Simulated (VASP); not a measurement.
# Ag2Cl3 (R-3c) in VASP: single point with PBEsol

Aim: the single point of Ag2Cl3 with PBEsol.

All numbers are computed with VASP 6.6.1; they aren't measurements. Logs are shortened: lines on timing, memory, paths and dates and some standing lists are left out, and cuts for length are marked.

## (1) The cell of the first run

It takes space group R-3c (No. 167, trigonal). The conventional cell has a = 6.466 Å, b = 6.466 Å, c = 17.623 Å, α = 90.00°, β = 90.00°, γ = 120.00°. Within 3.4 Å of Ag (site symmetry 3) lie 6 Cl at 2.56 to 2.64 Å and 1 Ag at 3.23 Å. Within 3.4 Å of Cl (site symmetry 2) lie 4 Ag at 2.56 to 2.64 Å.

## (2) Single point, PBEsol

File INCAR:

```
PREC     = Accurate       # precision mode
ENCUT    = 500            # plane-wave cutoff, eV
EDIFF    = 1E-6           # SCF threshold, eV
ISMEAR   = -1             # smearing method
SIGMA    = 0.15           # smearing width, eV
LREAL    = F              # projectors in reciprocal space
LASPH    = T              # aspherical terms in the spheres
NELM     = 120            # most SCF steps
ALGO     = Normal         # electronic algorithm
ISIF     = 2              # what is computed and relaxed
LWAVE    = F              # write WAVECAR
LCHARG   = F              # write CHGCAR
GGA      = PS             # functional
NBANDS   = 54             # bands
GGA_COMPAT= F
```

File KPOINTS:

```
regular mesh
0
Gamma
  4 4 4
```

File POSCAR:

```
Ag2Cl3
1.0
    6.9601616935     -0.0149067715     -0.0101803527
    3.9692735555      5.7174242849     -0.0101803527
    3.9692735555      2.0709992282      5.3291656279
Ag Cl
4 6
Direct
    0.3416626472      0.3416626472      0.3416626472
    0.1583373528      0.1583373528      0.1583373528
    0.8416626472      0.8416626472      0.8416626472
    0.6583373528      0.6583373528      0.6583373528
    0.0722858236      0.7500000000      0.4277141764
    0.4277141764      0.0722858236      0.7500000000
    0.7500000000      0.4277141764      0.0722858236
    0.2500000000      0.5722858236      0.9277141764
    0.5722858236      0.9277141764      0.2500000000
    0.9277141764      0.2500000000      0.5722858236
```

Potentials or basis: VASP PAW PBE potentials, release 64 (Ag, Cl).

On the command line:

```sh
> cat potpaw_PBE.64/Ag/POTCAR potpaw_PBE.64/Cl/POTCAR > POTCAR
> mpirun -np 1 vasp_std > vasp.out
```

OUTCAR:

```text
PREC = Accurate
   ENCUT = 500
   EDIFF = 1E-6
   ISMEAR = -1
   LREAL = F
   LASPH = T
   NELM = 120
   ISIF = 2
   GGA = PS

 ion  position               nearest neighbor table
   1  0.342  0.342  0.342-   7 2.56   5 2.56   6 2.56  10 2.64   8 2.64   9 2.64   2 3.23
   2  0.158  0.158  0.158-   7 2.56   6 2.56   5 2.56   9 2.64  10 2.64   8 2.64   1 3.23
   3  0.842  0.842  0.842-   8 2.56   9 2.56  10 2.56   6 2.64   5 2.64   7 2.64   4 3.23
   4  0.658  0.658  0.658-   8 2.56  10 2.56   9 2.56   5 2.64   7 2.64   6 2.64   3 3.23
   5  0.072  0.750  0.428-   1 2.56   2 2.56   3 2.64   4 2.64
   6  0.428  0.072  0.750-   2 2.56   1 2.56   3 2.64   4 2.64
   7  0.750  0.428  0.072-   2 2.56   1 2.56   4 2.64   3 2.64
   8  0.250  0.572  0.928-   3 2.56   4 2.56   1 2.64   2 2.64
   9  0.572  0.928  0.250-   3 2.56   4 2.56   2 2.64   1 2.64
  10  0.928  0.250  0.572-   4 2.56   3 2.56   2 2.64   1 2.64

  LATTYP: Found a trigonal (rhomboedric) cell.
 ALAT       =     6.9601851018
 COS(alpha) =     0.5685236691

  Lattice vectors:

 A1 = (   6.9601616935,  -0.0149067715,  -0.0101803527)
 A2 = (   3.9692735555,   5.7174242849,  -0.0101803527)
 A3 = (   3.9692735555,   2.0709992282,   5.3291656279)

Analysis of symmetry for initial positions (statically):
=====================================================================
 Subroutine PRICEL returns:
 Original cell was already a primitive cell.

 Routine SETGRP: Setting up the symmetry group for a
 trigonal (rhombohedral) supercell.

 Subroutine GETGRP returns: Found 12 space group operations
 (whereof  6 operations were pure point group operations)
 out of a pool of 12 trial point group operations.

The static configuration has the point symmetry S_6 .
 The point group associated with its full space group is D_3d.

Analysis of symmetry for dynamics (positions and initial velocities):
=====================================================================
 Subroutine PRICEL returns:
 Original cell was already a primitive cell.

 Routine SETGRP: Setting up the symmetry group for a
 trigonal (rhombohedral) supercell.

 Subroutine GETGRP returns: Found 12 space group operations
 (whereof  6 operations were pure point group operations)
 out of a pool of 12 trial point group operations.

The dynamic configuration has the point symmetry S_6 .
 The point group associated with its full space group is D_3d.

 Subroutine INISYM returns: Found 12 space group operations
 (whereof  6 operations are pure point group operations),
 and found     1 'primitive' translations

----------------------------------------------------------------------------------------

                                     Primitive cell

  volume of cell :     212.6799

  direct lattice vectors                    reciprocal lattice vectors
     6.960161693 -0.014906772 -0.010180353     0.143361863 -0.099648939 -0.068053726
     3.969273556  5.717424285 -0.010180353     0.000274390  0.174592266 -0.068053726
     3.969273556  2.070999228  5.329165628     0.000274390  0.000143165  0.187386628

  length of vectors
     6.960185102  6.960185102  6.960185102     0.187386884  0.187386884  0.187386884

  position of ions in fractional coordinates (direct lattice)
     0.341662647  0.341662647  0.341662647
     0.158337353  0.158337353  0.158337353
     0.841662647  0.841662647  0.841662647
     0.658337353  0.658337353  0.658337353
     0.072285824  0.750000000  0.427714176
     0.427714176  0.072285824  0.750000000
     0.750000000  0.427714176  0.072285824
     0.250000000  0.572285824  0.927714176
     0.572285824  0.927714176  0.250000000
     0.927714176  0.250000000  0.572285824

  ion indices of the primitive-cell ions
   primitive index   ion index
                 1           1
                 2           2
                 3           3
                 4           4
                 5           5
                 6           6
                 7           7
                 8           8
                 9           9
                10          10

----------------------------------------------------------------------------------------

 KPOINTS: regular mesh

Automatic generation of k-mesh.
 Grid dimensions read from file:
 generate k-points for:    4    4    4

 Generating k-lattice:

  Cartesian coordinates                     Fractional coordinates (reciprocal lattice)
     0.035840466 -0.024912235 -0.017013431     0.250000000 -0.000000000 -0.000000000
     0.000068597  0.043648067 -0.017013431     0.000000000  0.250000000  0.000000000
     0.000068597  0.000035791  0.046846657     0.000000000  0.000000000  0.250000000

  Length of vectors
     0.046846721  0.046846721  0.046846721

  Shift w.r.t. Gamma in fractional coordinates (k-lattice)
     0.000000000  0.000000000  0.000000000

 Subroutine IBZKPT returns following result:
 ===========================================

 Found     13 irreducible k-points:

 Following reciprocal coordinates:
            Coordinates               Weight
  0.000000  0.000000  0.000000      1.000000
  0.250000 -0.000000 -0.000000      6.000000
  0.500000 -0.000000 -0.000000      3.000000
  0.250000  0.250000 -0.000000      6.000000
  0.500000  0.250000  0.000000     12.000000
 -0.250000  0.250000  0.000000      6.000000
  0.500000  0.500000 -0.000000      3.000000
  0.250000  0.250000  0.250000      2.000000
  0.500000  0.250000  0.250000      6.000000
 -0.250000  0.250000  0.250000      6.000000
  0.500000  0.500000  0.250000      6.000000
 -0.250000  0.500000  0.250000      6.000000
  0.500000  0.500000  0.500000      1.000000
   k-points           NKPTS =     13   k-points in BZ     NKDIM =     13   number of bands    NBANDS=     54
   number of dos      NEDOS =    301   number of ions     NIONS =     10
   total plane-waves  NPLWV = 157464
   dimension x,y,z NGX =    54 NGY =   54 NGZ =   54
   dimension x,y,z NGXF=   108 NGYF=  108 NGZF=  108
   ions per type =               4   6
   NGX,Y,Z   is equivalent  to a cutoff of  12.90, 12.90, 12.90 a.u.
   NGXF,Y,Z  is equivalent  to a cutoff of  25.80, 25.80, 25.80 a.u.
 SYSTEM =  unknown system
   PREC   = accura    normal or accurate (medium, high low for compatibility)
   ISTART =      0    job   : 0-new  1-cont  2-samecut
   ICHARG =      2    charge: 1-file 2-atom 10-const
   ISPIN  =      1    spin polarized calculation?
   LNONCOLLINEAR =      F non collinear calculations
   LSORBIT =      F    spin-orbit coupling
   LASPH  =      T    aspherical Exc in radial PAW
   ENCUT  =  500.0 eV  36.75 Ry    6.06 a.u.  12.69 12.69 12.69*2*pi/ulx,y,z
   NELM   =    120;   NELMIN=  2; NELMDL= -5     # of ELM steps
   EDIFF  = 0.1E-05   stopping-criterion for ELM
   LREAL  =      F    real-space projection
   EDIFFG = 0.1E-04   stopping-criterion for IOM
   NSW    =      0    number of steps for IOM
   IBRION =     -1    ionic relax: 0-MD 1-quasi-New 2-CG
   NFREE  =      0    steps in history (QN), initial steepest desc. (CG)
   ISIF   =      2    stress and relaxation
   ISYM   =      2    0-nonsym 1-usesym 2-fastsym
   POTIM  = 0.5000    time-step for ionic-motion
   TEBEG  =    0.0;   TEEND  =   0.0 temperature during run
   PSTRESS=    0.0 pullay stress
   NELECT =      86.0000    total number of electrons
   NUPDOWN=      -1.0000    fix difference up-down
   EMIN   =  10.00;   EMAX   =-10.00  energy-range for DOS
   EFERMI =   0.00;   METHOD = LEGACY
   ISMEAR =    -1;   SIGMA  =   0.15  broadening in eV -4-tet -1-fermi 0-gaus
   EFERMI_NEDOS =   21; number of points for ismear=-14 and -15
   IALGO  =     38    algorithm
   IMIX   =      4    mixing-type and parameters
     AMIX     =   0.40;   BMIX     =  1.00
     AMIX_MAG =   1.60;   BMIX_MAG =  1.00
  volume/ion in A,a.u.               =      21.27       143.52
  Fermi-wavevector in a.u.,A,eV,Ry     =   1.210595  2.287693 19.939883  1.465540
  Thomas-Fermi vector in A             =   2.346137
   LORBIT       =      0    0 simple, 1 ext, 2 COOP (PROOUT), +10 PAW based schemes
   GGA     = PS    functional components
   LHFCALC =     F    Hartree Fock is set to
   AEXX    =    0.0000 exact exchange contribution
   IVDW    =     0    specifies the selected vdW correction
   LEPSILON=     F    determine dielectric tensor
   LRPA    =     F    only Hartree local field effects (RPA)
 non-spin polarized calculation
  energy-cutoff  :      500.00
  volume of cell :      212.68
 maximum number of plane-waves:      5422
 NGX is ok and might be reduce to    54

 number of electron      85.9999990 magnetization

 Free energy of the ion-electron system (eV)
  ---------------------------------------------------
  ext. energy  EPLUGINS =         0.00000000
  ---------------------------------------------------
  free energy    TOTEN  =       -29.21229820 eV

  energy without entropy =      -28.68728732  energy(sigma->0) =      -28.94979276

 E-fermi :   3.3947     XC(G=0):  -9.9491

 val. band max:        3.3882737997   @ k =   0.2500  -0.0000  -0.0000
 cond. band min:       3.3997243063   @ k =   0.5000   0.2500   0.0000
 fundamental gap:      0.0114505066
 Fermi energy:         3.3947490061

 k-point     1 :       0.0000    0.0000    0.0000
  band No.  band energies     occupation
      1     -11.9452      2.00000
      2     -11.2148      2.00000
      3     -11.2148      2.00000
      4     -11.2101      2.00000
      5     -11.1994      2.00000
      6     -11.1994      2.00000
[... 46 lines left out ...]
     53      11.0529      0.00000
     54      11.0592      0.00000

 k-point     2 :       0.2500   -0.0000   -0.0000
  band No.  band energies     occupation
      1     -11.8354      2.00000
      2     -11.3121      2.00000
      3     -11.2336      2.00000
      4     -11.2248      2.00000
      5     -11.2074      2.00000
      6     -11.1966      2.00000
[... 619 lines left out ...]
 k-point    13 :       0.5000    0.5000    0.5000
  band No.  band energies     occupation
      1     -11.6030      2.00000
      2     -11.6030      2.00000
      3     -11.2079      2.00000
      4     -11.2079      2.00000
      5     -11.2079      2.00000
      6     -11.2079      2.00000
[... 46 lines left out ...]
     53      11.2778      0.00000
     54      11.2778      0.00000

------------------------ aborting loop because EDIFF is reached ----------------------------------------

  FORCE on cell =-STRESS in cart. coord.  units (eV):
  Direction    XX          YY          ZZ          XY          YZ          ZX
  --------------------------------------------------------------------------------------
  -------------------------------------------------------------------------------------
  Total        2.4921736      2.5078452      2.5109732     -0.0112354     -0.0040035     -0.0076731
  in kB       18.7742436     18.8923023     18.9158668     -0.0846396     -0.0301593     -0.0578033
  external PRESSURE =      18.8608042 kB  Pullay stress =       0.0000000 kB

 VOLUME and BASIS-vectors are now :
 -----------------------------------------------------------------------------
  energy-cutoff  :      500.00
  volume of cell :      212.68
      direct lattice vectors                 reciprocal lattice vectors
     6.960161693 -0.014906772 -0.010180353     0.143361863 -0.099648939 -0.068053726
     3.969273556  5.717424285 -0.010180353     0.000274390  0.174592266 -0.068053726
     3.969273556  2.070999228  5.329165628     0.000274390  0.000143165  0.187386628

 POSITION                                       TOTAL-FORCE (eV/Angst)
 -----------------------------------------------------------------------------------
      5.09033      2.65592      1.81382        -0.007771     -0.004055     -0.002769
      2.35902      1.23084      0.84058         0.007771      0.004055      0.002769
     12.53969      6.54268      4.46822        -0.007771     -0.004055     -0.002769
      9.80838      5.11760      3.49498         0.007771      0.004055      0.002769
      5.17779      5.17279      2.27099        -0.001449      0.001011      0.002587
      6.24084      1.96016      3.99178         0.001449     -0.002777      0.000000
      7.20476      2.58395      0.37323         0.000000      0.001767     -0.002587
      7.69395      5.18957      4.93557         0.000000     -0.001767      0.002587
      8.65787      5.81335      1.31702        -0.001449      0.002777      0.000000
      9.72092      2.60073      3.03782         0.001449     -0.001011     -0.002587
 -----------------------------------------------------------------------------------
    total drift:                                0.000000      0.000000      0.000000

  FREE ENERGIE OF THE ION-ELECTRON SYSTEM (eV)
  ---------------------------------------------------
  free  energy   TOTEN  =       -29.2122981973 eV

  energy  without entropy=      -28.6872873244  energy(sigma->0) =      -28.94979276
```

Wall time 3.4 min (1 thread of Intel Xeon 8481C, shared host); peak memory 0.45 GiB.

Results:

```
Free energy            : -29.2123 eV
Pressure               : 1.9 GPa
Largest force          : 0.009 eV/Å
Band gap on the k mesh : zero (bands 43 and 44 overlap by 0.57 eV)
```

Forces on the atoms (eV/Å):
```
Ag  -0.008 -0.004 -0.003
Ag   0.008  0.004  0.003
Ag  -0.008 -0.004 -0.003
Ag   0.008  0.004  0.003
Cl  -0.001  0.001  0.003
Cl   0.001 -0.003  0.000
Cl   0.000  0.002 -0.003
Cl   0.000 -0.002  0.003
Cl  -0.001  0.003  0.000
Cl   0.001 -0.001 -0.003
```

Levels at points of the mesh, in eV from the Fermi level:
```tsv
k point	band 39	band 40	band 41	band 42	band 43	band 44	band 45	band 46	band 47	band 48
(0.00, 0.00, 0.00)	-1.09	-1.09	0.05	0.05	0.20	0.20	2.34	4.79	5.15	6.43
(0.50, 0.00, 0.00)	-0.80	-0.80	-0.70	-0.70	-0.31	-0.31	4.35	4.35	4.98	4.98
(0.50, 0.50, 0.00)	-1.30	-1.12	-0.56	-0.13	0.02	0.15	4.78	4.85	5.52	5.64
(0.50, 0.50, 0.50)	-1.04	-1.04	-0.37	-0.37	-0.37	-0.37	4.27	4.27	5.33	5.33
```

Caveat: the PAW data sets were made with another functional, which shifts forces and pressure a little.
